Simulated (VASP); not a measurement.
# Te (P3_121) in VASP: notebook, part 2 of 2

VASP 6.6.1.

## (3) Single point, PBEsol

File INCAR:

```
SYSTEM = Te
PREC = Accurate
ENCUT = 520
EDIFF = 1E-6
ISMEAR = 0
SIGMA = 0.1
LREAL = .False.
LASPH = .True.
NELM = 60
ALGO = Normal
ISIF = 2
LWAVE = .False.
LCHARG = .False.
GGA = PS
NBANDS = 16
```

File KPOINTS:

```
Automatic mesh
0
Gamma
  6 6 4
  0 0 0
```

File POSCAR:

```
Te
1.0
    4.3233439365      0.0000000000      0.0000000000
   -2.1616719682      3.7441256783      0.0000000000
    0.0000000000      0.0000000000      5.9313672866
Te
3
Direct
    0.2841208286      0.0000000000      0.3333333333
    0.0000000000      0.2841208286      0.6666666667
    0.7158791714      0.7158791714      0.0000000000
```

Potentials or basis: VASP PAW PBE potentials, release 64 (Te).

On the command line:

```
cat potpaw_PBE.64/Te/POTCAR > POTCAR
mpirun -np 1 vasp_std > vasp.out
```

OUTCAR:

```text
SYSTEM = Te
   PREC = Accurate
   ENCUT = 520
   EDIFF = 1E-6
   ISMEAR = 0
   LREAL = .False.
   LASPH = .True.
   NELM = 60
   ISIF = 2
   GGA = PS

 ion  position               nearest neighbor table
   1  0.284  0.000  0.333-   3 2.90   2 2.90   3 3.35   3 3.35   2 3.35   2 3.35
   2  0.000  0.284  0.667-   3 2.90   1 2.90   3 3.35   3 3.35   1 3.35   1 3.35
   3  0.716  0.716  0.000-   2 2.90   1 2.90   2 3.35   1 3.35   1 3.35   2 3.35

  LATTYP: Found a hexagonal cell.
 ALAT       =     4.3233439365
 C/A-ratio  =     1.3719397239

  Lattice vectors:

 A1 = (   4.3233439365,   0.0000000000,   0.0000000000)
 A2 = (  -2.1616719682,   3.7441256783,   0.0000000000)
 A3 = (   0.0000000000,   0.0000000000,   5.9313672866)

Analysis of symmetry for initial positions (statically):
=====================================================================
 Subroutine PRICEL returns:
 Original cell was already a primitive cell.

 Routine SETGRP: Setting up the symmetry group for a
 hexagonal supercell.

 Subroutine GETGRP returns: Found  6 space group operations
 (whereof  2 operations were pure point group operations)
 out of a pool of 24 trial point group operations.

The static configuration has the point symmetry C_2 .
 The point group associated with its full space group is D_3 .

Analysis of symmetry for dynamics (positions and initial velocities):
=====================================================================
 Subroutine PRICEL returns:
 Original cell was already a primitive cell.

 Routine SETGRP: Setting up the symmetry group for a
 hexagonal supercell.

 Subroutine GETGRP returns: Found  6 space group operations
 (whereof  2 operations were pure point group operations)
 out of a pool of 24 trial point group operations.

The dynamic configuration has the point symmetry C_2 .
 The point group associated with its full space group is D_3 .

 Subroutine INISYM returns: Found  6 space group operations
 (whereof  2 operations are pure point group operations),
[... 116 lines left out ...]
     AMIX     =   0.40;   BMIX     =  1.00
     AMIX_MAG =   1.60;   BMIX_MAG =  1.00
  volume/ion in A,a.u.               =      32.00       215.97
  Fermi-wavevector in a.u.,A,eV,Ry     =   0.936966  1.770610 11.944635  0.877906
  Thomas-Fermi vector in A             =   2.064029
   LORBIT       =      0    0 simple, 1 ext, 2 COOP (PROOUT), +10 PAW based schemes
   GGA     = PS    functional components
   LHFCALC =     F    Hartree Fock is set to
   AEXX    =    0.0000 exact exchange contribution
   IVDW    =     0    specifies the selected vdW correction
   LEPSILON=     F    determine dielectric tensor
   LRPA    =     F    only Hartree local field effects (RPA)
 non-spin polarized calculation
 Gauss-broadening in eV      SIGMA  =   0.10
  energy-cutoff  :      520.00
  volume of cell :       96.01
 maximum number of plane-waves:      2601
   NGX = 17   NGY = 17   NGZ = 23

 number of electron      17.9999997 magnetization

 Free energy of the ion-electron system (eV)
  ---------------------------------------------------
  ext. energy  EPLUGINS =         0.00000000
  ---------------------------------------------------
  free energy    TOTEN  =       -10.56983859 eV

  energy without entropy =      -10.56768710  energy(sigma->0) =      -10.56876285

 E-fermi :   6.6458     XC(G=0):  -9.5051

 val. band max:        6.6267272859   @ k =   0.3333   0.3333   0.5000
 cond. band min:       6.8265710942   @ k =   0.0000   0.0000   0.5000
 fundamental gap:      0.1998438083
 Fermi energy:         6.6457903037

 k-point     1 :       0.0000    0.0000    0.0000
  band No.  band energies     occupation
      1      -7.3541      2.00000
      2      -3.9385      2.00000
      3      -3.9385      2.00000
      4       3.5995      2.00000
      5       3.9644      2.00000
      6       3.9644      2.00000
[... 433 lines left out ...]
      3      -3.9477      2.00000
      4       1.1007      2.00000
      5       1.1394      2.00000
      6       1.1394      2.00000
[... 8 lines left out ...]
     15      12.8506      0.00000
     16      13.7141      0.00000

------------------------ aborting loop because EDIFF is reached ----------------------------------------

  FORCE on cell =-STRESS in cart. coord.  units (eV):
  Direction    XX          YY          ZZ          XY          YZ          ZX
  --------------------------------------------------------------------------------------
  -------------------------------------------------------------------------------------
  Total        0.0812995      0.0812995      0.2898172      0.0000000      0.0000000      0.0000000
  in kB        1.3566676      1.3566676      4.8362602      0.0000000      0.0000000      0.0000000
  external PRESSURE =       2.5165318 kB  Pullay stress =       0.0000000 kB

 VOLUME and BASIS-vectors are now :
 -----------------------------------------------------------------------------
  energy-cutoff  :      520.00
  volume of cell :       96.01
      direct lattice vectors                 reciprocal lattice vectors
     4.323343936  0.000000000  0.000000000     0.231302440  0.133542526  0.000000000
    -2.161671968  3.744125678  0.000000000     0.000000000  0.267085052  0.000000000
     0.000000000  0.000000000  5.931367287     0.000000000  0.000000000  0.168595191

 POSITION                                       TOTAL-FORCE (eV/Angst)
 -----------------------------------------------------------------------------------
      1.22835      0.00000      1.97712        -0.009826     -0.000000      0.000000
     -0.61418      1.06378      3.95424         0.004913     -0.008510      0.000000
      1.54750      2.68034      0.00000         0.004913      0.008510      0.000000
 -----------------------------------------------------------------------------------
    total drift:                                0.000000     -0.000000      0.000000

  FREE ENERGIE OF THE ION-ELECTRON SYSTEM (eV)
  ---------------------------------------------------
  free  energy   TOTEN  =       -10.5698385941 eV

  energy  without entropy=      -10.5676870968  energy(sigma->0) =      -10.56876285
```

OSZICAR:

```text
N       E                     dE             d eps       ncg     rms          rms(c)
DAV:   1     0.697787005904E+02    0.69779E+02   -0.65291E+03   768   0.904E+02
DAV:   2    -0.618038704512E+01   -0.75959E+02   -0.72073E+02  1032   0.136E+02
DAV:   3    -0.105214767503E+02   -0.43411E+01   -0.43263E+01   960   0.363E+01
DAV:   4    -0.105919006809E+02   -0.70424E-01   -0.70417E-01  1152   0.538E+00
DAV:   5    -0.105931098771E+02   -0.12092E-02   -0.12092E-02  1024   0.607E-01    0.136E+01
DAV:   6    -0.105759958644E+02    0.17114E-01   -0.11227E-02   992   0.617E-01    0.850E+00
DAV:   7    -0.105702436962E+02    0.57522E-02   -0.23511E-02   920   0.875E-01    0.244E-01
DAV:   8    -0.105698252600E+02    0.41844E-03   -0.38787E-03   872   0.342E-01    0.115E-01
DAV:   9    -0.105698384741E+02   -0.13214E-04   -0.11084E-04  1120   0.680E-02    0.763E-02
DAV:  10    -0.105698399121E+02   -0.14380E-05   -0.11711E-05  1008   0.210E-02    0.907E-03
DAV:  11    -0.105698384915E+02    0.14206E-05   -0.34354E-06  1016   0.107E-02    0.312E-03
DAV:  12    -0.105698385941E+02   -0.10263E-06   -0.26994E-07   528   0.315E-03
   1 F= -.10569839E+02 E0= -.10568763E+02  d E =-.215150E-02
```

stdout:

```text
POSCAR found type information on POSCAR Te
 POSCAR found :  1 types and       3 ions
 scaLAPACK will be used
 -----------------------------------------------------------------------------
|                                                                             |
|                                                                             |
|     You enforced a specific xc type in the INCAR file but a different       |
|     I HOPE YOU KNOW WHAT YOU ARE DOING!                                     |
|                                                                             |
 -----------------------------------------------------------------------------

 LDA part: xc-table for (Slater+PW92), standard interpolation
 POSCAR, INCAR and KPOINTS ok, starting setup
 FFT: planning ... GRIDC
 FFT: planning ... GRID_SOFT
 FFT: planning ... GRID
 WAVECAR not read
 entering main loop
```

Wall time 13 s (1 thread of Intel Xeon 6975P-C (Granite Rapids), shared host); peak memory 0.21 GiB.

What came out:

* Free energy: -10.5698 eV
* Pressure: 0.3 GPa
* Largest force: 0.010 eV/Å

Forces on the atoms (eV/Å):
```
Te  -0.010  0.000  0.000
Te   0.005 -0.009  0.000
Te   0.005  0.009  0.000
```

Stress tensor (GPa, compression positive):
```
0.14 0.00 0.00
0.00 0.14 0.00
0.00 0.00 0.48
```

Levels at points of the mesh, in eV from the Fermi level:
```tsv
k point	band 5	band 6	band 7	band 8	band 9	band 10	band 11	band 12	band 13	band 14
(0.00, 0.00, 0.00)	-2.68	-2.68	-1.86	-1.86	-1.21	0.94	0.94	1.60	4.74	4.74
(0.50, 0.00, 0.00)	-4.73	-4.08	-3.98	-0.92	-0.79	0.50	0.52	2.33	3.76	7.61
(0.00, 0.00, 0.50)	-2.75	-2.75	-1.35	-0.94	-0.94	0.18	0.22	0.22	3.58	4.94
(0.50, 0.00, 0.50)	-3.77	-3.74	-2.85	-2.57	-0.35	0.34	1.98	2.60	4.16	4.64
```

Caveat: the PAW data sets were made with another functional, which shifts forces and pressure a little; spin-orbit coupling is left out, which moves the levels of the heavy elements.
